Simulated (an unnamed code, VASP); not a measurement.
Two plane-wave programs on ZnSb2C

File INCAR:

```
  PREC = Accurate
  ENCUT = 700
  EDIFF = 1E-6
  ISMEAR = -1
  SIGMA = 0.02
  LREAL = F
  LASPH = T
  NELM = 120
  ALGO = Normal
  ISIF = 2
  LWAVE = F
  LCHARG = F
  GGA = PE
  NBANDS = 56
  GGA_COMPAT = F
```

File KPOINTS:

```
Automatic mesh
0
Gamma
  6 6 6
```

Contents of POSCAR:

```
ZnSb2C
1.0
   -2.8352664757      2.8352664757      5.3222793505
    2.8352664757     -2.8352664757      5.3222793505
    2.8352664757      2.8352664757     -5.3222793505
Zn Sb C
2 4 2
Direct
    0.0000000000      0.0000000000      0.0000000000
    0.7500000000      0.2500000000      0.5000000000
    0.3750000000      0.4259059750      0.5509059750
    0.1759059750      0.6250000000      0.0509059750
    0.8750000000      0.8240940250      0.4490940250
    0.5740940250      0.1250000000     -0.0509059750
    0.5000000000      0.5000000000      0.0000000000
    0.2500000000      0.7500000000      0.5000000000
```

Input for the unnamed code:

```yaml
crystal:
  lattice:
    - [-2.8352664757, 2.8352664757, 5.3222793505]
    - [2.8352664757, -2.8352664757, 5.3222793505]
    - [2.8352664757, 2.8352664757, -5.3222793505]
  atoms:
    - { symbol: Zn, position: [0.0, 0.0, 0.0] }
    - { symbol: Sb, position: [0.375, 0.425905975, 0.550905975] }
    - { symbol: Zn, position: [0.75, 0.25, 0.5] }
    - { symbol: Sb, position: [0.175905975, 0.625, 0.050905975] }
    - { symbol: C, position: [0.5, 0.5, 0.0] }
    - { symbol: Sb, position: [0.875, 0.824094025, 0.449094025] }
    - { symbol: C, position: [0.25, 0.75, 0.5] }
    - { symbol: Sb, position: [0.574094025, 0.125, -0.050905975] }
kpoints:
  mp_grid: { grid: [6, 6, 6] }
  band_path:
    path:
      - [[0.0, 0.0, 0.0], [1.216546884533e-17, -1.216546884533e-17, 0.5], [0.25, 0.25, 0.25], [-4.790256306629e-19, 0.5, 4.790256306629e-19], [0.0, 0.0, 0.0], [0.5, 0.5, -0.5], [0.3209467397676, 0.6790532602324, -0.3209467397676]]
      - [[-0.3209467397676, 0.3209467397676, 0.3209467397676], [0.0, 0.0, 0.0]]
      - [[1.216546884533e-17, -1.216546884533e-17, 0.5], [-0.1418934795352, 0.1418934795352, 0.5]]
      - [[0.5, 0.5, -0.1418934795352], [0.5, 0.5, -0.5]]
    npoints: 10
hamiltonian:
  xc: pbe
scf:
  occupations: { method: fermi_dirac, width: 0.02 }
  n_extra_bands: 6
output:
  forces: true
  stress: true
  eigenvalues: true
  write_density: true
  write_potential: true
  elf: true
  volumetric_format: npy
```

Alike in both runs: task single point; functional PBE; k mesh 6 × 6 × 6; occupations fermi-dirac, width 0.02 eV; no spin polarisation.

```csv
,VASP,unnamed code
version,VASP 6.6.1,unnamed code
potentials or method,"VASP PAW PBE potentials, release 64 (Zn, Sb_d_GW, C)","plane waves, PAW"
plane-wave cutoff (eV),700,420
valence electrons in the cell,92,92
```

The unnamed code gave:

* pressure (GPa): 2.0
* rms of the force components (eV/Å): 0.037

Task: Which values does VASP return?

Result: Pressure (GPa): 2.0; rms of the force components (eV/Å): 0.038.

Neither program's run includes spin-orbit coupling.

Time and hardware:

|  | unnamed code | VASP |
| --- | --- | --- |
| wall time | 24 s | not given |
| run on | 2 threads | 1 core |
| processor | AMD EPYC 7R13 (Zen 3) | Intel Xeon 6975P-C (Granite Rapids) |
| launch command | `dft run input.yaml --threads 2 --pin off --max-ram 20275MiB --backend cpu --events-out ev --progress --plain --runs-dir out` | `mpirun -np 1 vasp_std > vasp.out` |

Each run was timed once on a host shared with other jobs, which can slow it. A time includes anything else that the run computed. The unnamed code was a development build.
